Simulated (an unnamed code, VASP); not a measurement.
# One calculation of SnSeS, two programs

Contents of INCAR:

```
SYSTEM = SnSeS
  PREC = Accurate
  ENCUT = 400
  EDIFF = 1E-6
  ISMEAR = 0
  SIGMA = 0.02
  LREAL = .False.
  LASPH = .True.
  NELM = 120
  ALGO = Normal
  ISIF = 2
  LWAVE = .False.
  LCHARG = .False.
  LDIPOL = .True.
  IDIPOL = 3
  DIPOL = 0.5 0.5 0.501
  GGA = PE
  IVDW = 12
  NBANDS = 20
  GGA_COMPAT = .False.
  NELMDL = -8
```

KPOINTS

```
Automatic mesh
0
Gamma
  9 9 1
  0 0 0
```

Contents of POSCAR:

```
SnSeS
1.0
    3.7450000000      0.0000000000      0.0000000000
   -1.8725000000      3.2432651372      0.0000000000
    0.0000000000      0.0000000000     32.1457782721
Se Sn S
1 1 1
Direct
    0.0000000000      0.0000000000      0.4540515383
    0.3333333333      0.6666666667      0.5022783904
    0.6666666667      0.3333333333      0.5458209761
```

Input for the unnamed code:

```yaml
crystal:
  lattice:
    - [3.745, 0.0, 0.0]
    - [-1.8725, 3.2432651372, 0.0]
    - [0.0, 0.0, 32.1457782721]
  atoms:
    - { symbol: Se, position: [0.0, 0.0, 0.4540515383] }
    - { symbol: Sn, position: [0.3333333333, 0.6666666667, 0.5022783904] }
    - { symbol: S, position: [0.6666666667, 0.3333333333, 0.5458209761] }
  periodic: [true, true, false]
basis:
  ecutwfc: 420
kpoints:
  mp_grid: { grid: [9, 9, 1] }
hamiltonian:
  xc: pbe
  dispersion: d3bj
scf:
  occupations: { method: gaussian, width: 0.02 }
output:
  forces: true
  stress: true
  eigenvalues: true
```

Alike in both runs: task single point; functional PBE; dispersion D3(BJ); k mesh 9 × 9 × 1; occupations gaussian, width 0.02 eV; no spin polarisation.

|  | VASP | unnamed code |
| --- | --- | --- |
| version | VASP 6.6.1 | unnamed code |
| potentials or method | VASP PAW PBE potentials, release 64 (Se, Sn_d, S) | scalar-relativistic, plane waves, PAW |
| plane-wave cutoff (eV) | 400 | 420 |
| valence electrons in the cell | 26 | 36 |

```csv
,VASP,unnamed code,unnamed code less VASP
gap on the k mesh at the Fermi level (eV),1.25,1.25,+0.004
least direct gap on the mesh (eV),1.58,1.58,+0.003
rms of the force components (eV/Å),0.339,0.335,-0.0045
```

Atom by atom the forces differ by 0.007 eV/Å (rms over components). VASP's potentials hold 26 valence electrons a cell and the unnamed code's 36, so a difference there can come from the potentials and not from the codes.

How long it took:

- unnamed code: 11 s of wall time on 1 thread of an Arm Neoverse V2, started by `dft run input.yaml --threads 1 --pin off --max-ram 3072MiB --backend cpu --events-out ev --progress --plain --runs-dir out`.

Each time is that of a single run on a shared host, so it is rough. A time includes anything else that the run computed. The unnamed code was a development build. These times show the scale of the cost.
